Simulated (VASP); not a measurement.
Set up this calculation in VASP 6.6.1, as the native input.

```yaml
Task: single point
Functional: PBE
Potentials_or_basis: VASP PAW PBE potentials, release 64 (Nd, H)
Cutoff: 600 eV
k_mesh: 6 × 6 × 6
Occupations: gaussian, width 0.02 eV
Spin: no spin polarisation
Dipole_correction: no
Further_INCAR_settings: ALGO = Normal; EDIFF = 1e-06; NBANDS = 16
```

The structure of NdH3 lies in POSCAR:

```
NdH3
1.0
    4.5014120196      0.0000000000      0.0000000000
    0.0000000000      4.5014120196      0.0000000000
    0.0000000000      0.0000000000      4.5014120196
Nd H
1 3
Direct
    0.0000000000      0.0000000000      0.0000000000
    0.5000000000      0.0000000000      0.0000000000
    0.0000000000      0.5000000000      0.0000000000
    0.0000000000      0.0000000000      0.5000000000
```

The cell was generated, and may not be a known phase.

One way to write it, as run:

INCAR

```
SYSTEM = NdH3
PREC = Accurate
ENCUT = 600
EDIFF = 1E-6
ISMEAR = 0
SIGMA = 0.02
LREAL = .False.
LASPH = .True.
NELM = 200
ALGO = Normal
ISIF = 2
LWAVE = .False.
LCHARG = .False.
GGA = PE
NBANDS = 16
GGA_COMPAT = .False.
LMAXMIX = 6
```

KPOINTS

```
Automatic mesh
0
Gamma
  6 6 6
  0 0 0
```

Potentials or basis: VASP PAW PBE potentials, release 64 (Nd, H).

Run with:

```bash
$ cat potpaw_PBE.64/Nd/POTCAR potpaw_PBE.64/H/POTCAR > POTCAR
$ mpirun -np 1 vasp_std > vasp.out
```

It gave:

| Property | Result |
| --- | --- |
| Pressure | -1.1 GPa |
| Band gap on the k mesh | zero (an odd number of electrons rules out a gap without spin polarisation) |

Caveat: spin-orbit coupling is left out, which moves the levels of the heavy elements; an odd number of electrons without spin polarisation forces a metal; a magnetic or distorted state may lie lower; semilocal functionals describe open f shells poorly, which spoils levels, moments and volumes.

Run time: 100 s on 1 thread of Intel Xeon 8259CL, with other jobs on the host, peak memory 0.23 GiB.
